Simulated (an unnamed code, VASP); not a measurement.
# Two plane-wave programs on CsI

```
Cs I
1.0
     5.50938   -0.16390    0.00000
    -0.23163    7.78573    0.00000
     0.00000    0.00000    5.50099
Cs I
2 2
Direct
  0.00000 0.00000 0.25003
  0.50000 0.50000 0.74997
  0.00000 0.50000 0.25007
  0.50000 0.00000 0.74993
```

Change from the starting cell: shear_xy strain -6.0%.

Alike in both runs: task single point; functional HSE06; k mesh 4 × 2 × 4; no spin polarisation.

|  | VASP | unnamed code |
| --- | --- | --- |
| version | VASP 6.6.1 | unnamed code |
| potentials or method | VASP PAW PBE potentials, release 64 (Cs_sv, I) | plane waves, PAW |
| plane-wave cutoff (eV) | 400 | 420 |
| occupations | gaussian, width 0.01 eV | fixed |
| valence electrons in the cell | 32 | 52 |

```csv
,VASP,unnamed code,unnamed code less VASP
gap on the k mesh at the Fermi level (eV),4.83,4.84,+0.013
pressure (GPa),0.1,0.1,+0.01
"traceless stress, the component that is largest in VASP (GPa)",0.14,0.14,-0.001
```

VASP's potentials hold 32 valence electrons a cell and the unnamed code's 52, so a difference there can come from the potentials and not from the codes. The unnamed code's warnings: stress exchange threshold loose, stress scf threshold loose.

Spin-orbit coupling is off throughout.

Run times:

- unnamed code: 100 s of wall time on 4 threads of an Intel Xeon at 2.6 GHz (Ice Lake), started by `dft run input.yaml --threads 4 --pin off --max-ram 4608MiB --backend cpu --events-out ev --progress --plain --runs-dir out`.

Each run was timed once on a shared host, so it is rough. A run may also have computed things that aren't shown. The unnamed code was a development build.
